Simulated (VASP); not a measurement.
Set up this calculation in VASP 6.6.1, as the native input.

```
Task                   : single point
Functional             : LDA
Potentials or basis    : VASP PAW LDA potentials, release 64 (Re)
Cutoff                 : 600 eV
k mesh                 : 18 × 18 × 18
Occupations            : fermi-dirac, width 0.1 eV
Spin                   : no spin polarisation
Dipole correction      : no
Further INCAR settings : ALGO = Normal; EDIFF = 1e-06; NBANDS = 10
```

The structure of Re lies in POSCAR:

```
Re
1.0
    0.0000000000      1.9750000000      1.9750000000
    1.9750000000      0.0000000000      1.9750000000
    1.9750000000      1.9750000000      0.0000000000
Re
1
Direct
    0.0000000000      0.0000000000      0.0000000000
```

This isn't the form of Re at room conditions, which is hcp.

The input as run:

INCAR

```
PREC = Accurate
ENCUT = 600
EDIFF = 1E-6
ISMEAR = -1
SIGMA = 0.1
LREAL = F
LASPH = T
NELM = 120
ALGO = Normal
ISIF = 2
LWAVE = F
LCHARG = F
GGA = CA
NBANDS = 10
GGA_COMPAT = F
```

KPOINTS

```
regular mesh
0
Gamma
  18 18 18
```

Potentials or basis: VASP PAW LDA potentials, release 64 (Re).

Run with:

```sh
$ cat potpaw_LDA.64/Re/POTCAR > POTCAR
$ mpirun -np 1 vasp_std > vasp.out
```

Results of the run:

- Pressure: -22.8 GPa
- Band gap on the k mesh: zero (an odd number of electrons rules out a gap without spin polarisation)

Caveat: the cell stands under tension; spin-orbit coupling is left out, which moves the levels of the heavy elements.

It took 20 s on 1 thread of Intel(R) Xeon(R) Processor (Emerald Rapids), with other jobs on the host, peak memory 0.16 GiB.
